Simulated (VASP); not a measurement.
Set up this calculation in VASP 6.6.1, as the native input.

```yaml
Task: single point
Functional: r2SCAN
Potentials_or_basis: VASP PAW PBE potentials, release 64 (Co)
Cutoff: 520 eV
k_mesh: 20 × 20 × 20
Occupations: gaussian, width 0.05 eV
Spin: no spin polarisation
Dipole_correction: no
Further_INCAR_settings: ALGO = Normal; EDIFF = 1e-06; NBANDS = 10
```

Crystal: Co.

```
Co
1.0
    -1.39887    1.39887    1.39887
     1.39887   -1.39887    1.39887
     1.39887    1.39887   -1.39887
Co
1
Direct
  0.00000 0.00000 0.00000
```

This isn't the form of Co at room conditions, which is hcp.

These files were run (other wordings do the same):

POSCAR

```
Co
1.0
   -1.3988693441      1.3988693441      1.3988693441
    1.3988693441     -1.3988693441      1.3988693441
    1.3988693441      1.3988693441     -1.3988693441
Co
1
Direct
    0.0000000000      0.0000000000      0.0000000000
```

INCAR.step1

```
SYSTEM = Co
PREC     = Accurate       ! precision mode
ENCUT    = 520            ! plane-wave cutoff, eV
ISMEAR   = 0              ! smearing method
SIGMA    = 0.05           ! smearing width, eV
LREAL    = .False.        ! projectors in reciprocal space
LASPH    = .True.         ! aspherical terms in the spheres
NELM     = 60             ! most SCF steps
NBANDS   = 10             ! bands
GGA      = PE             ! functional
ALGO     = Normal         ! electronic algorithm
EDIFF    = 1E-4           ! SCF threshold, eV
LWAVE    = .True.         ! write WAVECAR
LCHARG   = .False.        ! write CHGCAR
```

INCAR.step2

```
SYSTEM = Co
PREC     = Accurate       ! precision mode
ENCUT    = 520            ! plane-wave cutoff, eV
EDIFF    = 1E-6           ! SCF threshold, eV
ISMEAR   = 0              ! smearing method
SIGMA    = 0.05           ! smearing width, eV
LREAL    = .False.        ! projectors in reciprocal space
LASPH    = .True.         ! aspherical terms in the spheres
NELM     = 60             ! most SCF steps
ALGO     = Normal         ! electronic algorithm
ISIF     = 2              ! what is computed and relaxed
LWAVE    = .False.        ! write WAVECAR
LCHARG   = .False.        ! write CHGCAR
METAGGA  = R2SCAN         ! meta-GGA
LMIXTAU  = .True.       
NBANDS   = 10             ! bands
ISTART   = 1
```

KPOINTS

```
regular mesh
0
Gamma
  20 20 20
  0 0 0
```

Potentials or basis: VASP PAW PBE potentials, release 64 (Co).

Command:

```console
$ cat potpaw_PBE.64/Co/POTCAR > POTCAR
$ cp INCAR.step1 INCAR
$ mpirun -np 1 vasp_std > vasp.out
$ cp INCAR.step2 INCAR
$ mpirun -np 1 vasp_std > vasp.out
```

It gave:

```yaml
Pressure: -17.1 GPa
Band_gap_on_the_k_mesh: zero (an odd number of electrons rules out a gap without spin polarisation)
```

Caveat: the cell stands under tension; the PAW data sets were made with another functional, which shifts forces and pressure a little; the run has no spin polarisation.

Run time: 36 s on 1 thread of Intel(R) Xeon(R) 6975P-C (Granite Rapids), with other jobs on the host, peak memory 0.15 GiB.
